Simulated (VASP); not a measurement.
The system is CaHI.

```
Ca H I
1.0
     4.07100    0.00000    0.00000
     0.00000    4.07100    0.00000
     0.00000    0.00000    8.94100
Ca H I
2 2 2
Cartesian
  0.0000 2.0355 1.4306
  2.0355 0.0000 7.5104
  0.0000 0.0000 0.0000
  2.0355 2.0355 0.0000
  0.0000 2.0355 6.0352
  2.0355 0.0000 2.9058
```

* Program: VASP 6.6.1
* Task: relaxation of cell and atoms
* Functional: r2SCAN
* Potentials or basis: VASP PAW PBE potentials, release 64 (Ca_sv, H, I)
* Cutoff: 600 eV
* k mesh: 6 × 6 × 4
* Occupations: fermi-dirac, width 0.02 eV
* Spin: no spin polarisation

At the start: pressure -1.3 GPa; volume 24.70 Å³/atom.

Q: Where does the relaxation end?

A: Over 18 steps the energy falls by 34.9 meV/atom and the volume is 24.51 Å³/atom (-0.8 %); space group P4/nmm (No. 129, to 0.1 Å) before and after.

The path:
```
step  energy change (eV)  largest force (eV/Å)  pressure (GPa)  volume (Å³)
   1              0.0000                0.9168           -1.28       148.18
   2             -0.0954                0.6856           -0.46       143.97
   3             -0.1519                0.2437            1.26       136.97
   4             -0.1527                0.2919            1.07       137.68
   5             -0.1769                0.1535            0.27       140.41
   6             -0.1792                0.2061           -0.03       141.61
   7             -0.1851                0.1738           -0.02       141.95
   8             -0.1978                0.0820            0.06       142.98
   9             -0.2033                0.0768            0.28       145.05
  10             -0.2041                0.0404            0.21       144.54
  11             -0.2074                0.0189           -0.22       147.38
  12             -0.2075                0.0161           -0.19       147.20
  13             -0.2088                0.0109            0.11       146.99
  14             -0.2092                0.0135            0.01       147.06
  15             -0.2092                0.0131            0.01       147.06
  16             -0.2087                0.0151           -0.10       147.14
  17             -0.2091                0.0126            0.00       147.07
  18             -0.2092                0.0022            0.01       147.05
```

Final structure:
```
Ca H I
1.0
     4.02416    0.00000    0.00000
     0.00000    4.02416    0.00000
     0.00000    0.00000    9.08078
Ca H I
2 2 2
Direct
  0.00000 0.50000 0.13467
  0.50000 0.00000 0.86533
  0.00000 0.00000 0.00000
  0.50000 0.50000 0.00000
  0.00000 0.50000 0.69057
  0.50000 0.00000 0.30943
```

Caveat: the PAW data sets were made with another functional, which shifts forces and pressure a little.

Run time: the r2SCAN cell relaxation behind this (6 atoms in its input) took 32 min (wall time) on 4 MPI ranks of Intel Xeon Platinum 8259CL (Skylake/Cascade Lake). Launch command: `mpirun -np 4 vasp_std > vasp.out`. The host was shared, so the time is rough.
